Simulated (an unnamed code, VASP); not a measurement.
**One calculation of La2O, two programs**

Contents of INCAR:

```
PREC = Accurate ; ENCUT = 600
EDIFF = 1E-6 ; ISMEAR = 0
SIGMA = 0.1 ; LREAL = False
LASPH = True ; NELM = 100
ALGO = Normal ; ISIF = 3
LWAVE = False ; LCHARG = False
GGA = PE ; IBRION = 2
NSW = 100 ; EDIFFG = -0.01
```

File KPOINTS:

```
Automatic mesh
0
Gamma
  12 12 6
```

The input POSCAR:

```
La2O
1.0
    4.0727430052      0.0000000000      0.0000000000
   -2.0363715026      3.5270989056      0.0000000000
    0.0000000000      0.0000000000      5.7435730460
La O
2 1
Direct
    0.6666666667      0.3333333333      0.0000000000
    0.3333333333      0.6666666667      0.5000000000
    0.6666666667      0.3333333333      0.5000000000
```

Input for the unnamed code:

```yaml
crystal:
  lattice:
    - [4.0727430052, 0.0, 0.0]
    - [-2.0363715026, 3.5270989056, 0.0]
    - [0.0, 0.0, 5.743573046]
  atoms:
    - { symbol: La, position: [0.6666666667, 0.3333333333, 0.0] }
    - { symbol: La, position: [0.3333333333, 0.6666666667, 0.5] }
    - { symbol: O, position: [0.6666666667, 0.3333333333, 0.5] }
basis:
  ecutwfc: 420
kpoints:
  mp_grid: { grid: [12, 12, 6] }
hamiltonian:
  xc: pbe
scf:
  occupations: { method: gaussian, width: 0.1 }
output:
  forces: true
  stress: true
  eigenvalues: true
relax:
  adjacent_minimum: "off"
  f_tol: 0.01
  max_steps: 80
  cell: { stress_tol: 0.05 }
```

Alike in both runs: task relaxation of cell and atoms; functional PBE; k mesh 12 × 12 × 6; occupations gaussian, width 0.1 eV; no spin polarisation.

|  | VASP | unnamed code |
| --- | --- | --- |
| version | VASP 6.6.1 | unnamed code |
| potentials or method | VASP PAW PBE potentials, release 64 (La, O) | scalar-relativistic, plane waves, PAW |
| plane-wave cutoff (eV) | 600 | 420 |
| valence electrons in the cell | 28 | 28 |

|  | VASP | unnamed code | unnamed code less VASP |
| --- | --- | --- | --- |
| gap on the k mesh at the Fermi level, each at its own relaxed structure (eV) | none | none | - |
| relaxed volume (Å³/atom) | 27.41 | 27.49 | +0.077 |
| relaxed length of the cell vector where the two differ most in proportion (Å) | 5.757 | 5.765 | +0.0080 |

A gap of «none» marks a metal or a gap that the smearing closes.

Spin-orbit coupling is off throughout.

Run times:

- unnamed code: 31 s of wall time on 1 thread of an Intel Xeon 6975P-C (Granite Rapids), started by `dft run input.yaml --threads 1 --pin off --max-ram 2560MiB --backend cpu --events-out ev --progress --plain --runs-dir out`.

Each time is that of a single run on a host shared with other jobs, which can slow it. The unnamed code's time covers its whole relaxation, of 5 steps. The unnamed code was a development build. These times show the scale of the cost.
